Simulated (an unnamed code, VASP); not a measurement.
MgSe: VASP beside the unnamed code

File POSCAR:

```
MgSe
1.0
    4.2228066797      0.0000000000      0.0000000000
   -2.1114033399      3.6570578599      0.0000000000
    0.0000000000      0.0000000000      6.8121621363
Mg Se
2 2
Direct
    0.3333333333      0.6666666667     -0.0019100016
    0.6666666667      0.3333333333      0.4980899984
    0.3333333333      0.6666666667      0.3769100016
    0.6666666667      0.3333333333      0.8769100016
```

File INCAR.step1:

```
SYSTEM = MgSe
ALGO = Normal
EDIFF = 1E-5
ENCUT = 520
GGA = PE
GGA_COMPAT = .False.
ISIF = 2
ISMEAR = 0
LASPH = .True.
LCHARG = .False.
LREAL = .False.
LWAVE = .True.
NBANDS = 16
NELM = 120
PREC = Accurate
SIGMA = 0.01
```

Contents of INCAR.step2:

```
SYSTEM = MgSe
ALGO = Normal
EDIFF = 1E-6
ENCUT = 520
GGA = PE
GGA_COMPAT = .False.
HFSCREEN = 0.2079
ISIF = 2
ISMEAR = 0
ISTART = 1
LASPH = .True.
LCHARG = .False.
LHFCALC = .True.
LREAL = .False.
LWAVE = .False.
NBANDS = 16
NELM = 120
PREC = Accurate
PRECFOCK = Normal
SIGMA = 0.01
```

Contents of KPOINTS:

```
k-points
0
Gamma
  6 6 4
  0 0 0
```

Input for the unnamed code:

```yaml
crystal:
  lattice:
    - [4.2228066797, 0.0, 0.0]
    - [-2.1114033399, 3.6570578599, 0.0]
    - [0.0, 0.0, 6.8121621363]
  atoms:
    - { symbol: Mg, position: [0.3333333333, 0.6666666667, -0.0019100016] }
    - { symbol: Mg, position: [0.6666666667, 0.3333333333, 0.4980899984] }
    - { symbol: Se, position: [0.3333333333, 0.6666666667, 0.3769100016] }
    - { symbol: Se, position: [0.6666666667, 0.3333333333, 0.8769100016] }
kpoints:
  mp_grid: { grid: [6, 6, 4] }
  band_path:
    path:
      - [0.0, 0.0, 0.0]
      - [0.5, 0.0, 0.0]
      - [0.3333333333, 0.3333333333, 0.0]
      - [0.0, 0.0, 0.5]
      - [0.5, 0.0, 0.5]
      - [0.3333333333, 0.3333333333, 0.5]
    npoints: 1
hamiltonian:
  xc: hse06
scf:
  occupations: { method: fixed }
  n_extra_bands: 5
output:
  forces: true
  stress: true
  eigenvalues: true
```

Alike in both runs: task single point; functional HSE06; k mesh 6 × 6 × 4; no spin polarisation.

|  | VASP | unnamed code |
| --- | --- | --- |
| version | VASP 6.6.1 | unnamed code |
| potentials or method | VASP PAW PBE potentials, release 64 (Mg, Se) | plane waves, PAW |
| plane-wave cutoff (eV) | 520 | 420 |
| occupations | gaussian, width 0.01 eV | fixed |
| valence electrons in the cell | 16 | 52 |

```csv
,VASP,unnamed code,unnamed code less VASP
gap on the k mesh at the Fermi level (eV),3.62,3.63,+0.015
pressure (GPa),-0.1,0.1,+0.21
```

VASP's potentials hold 16 valence electrons a cell and the unnamed code's 52, so a difference there can come from the potentials and not from the codes. The unnamed code's warnings: stress exchange threshold loose, stress scf threshold loose.

Run times:

- unnamed code: 261 s of wall time on 2 threads of an Arm Neoverse N1, started by `dft run input.yaml --threads 2 --pin off --max-ram 2211MiB --backend cpu --events-out ev --progress --plain --runs-dir out`.

Each time is that of a single run on a shared host, so it is rough. A run may also have computed things that aren't shown. The unnamed code was a development build. These times show the scale of the cost.
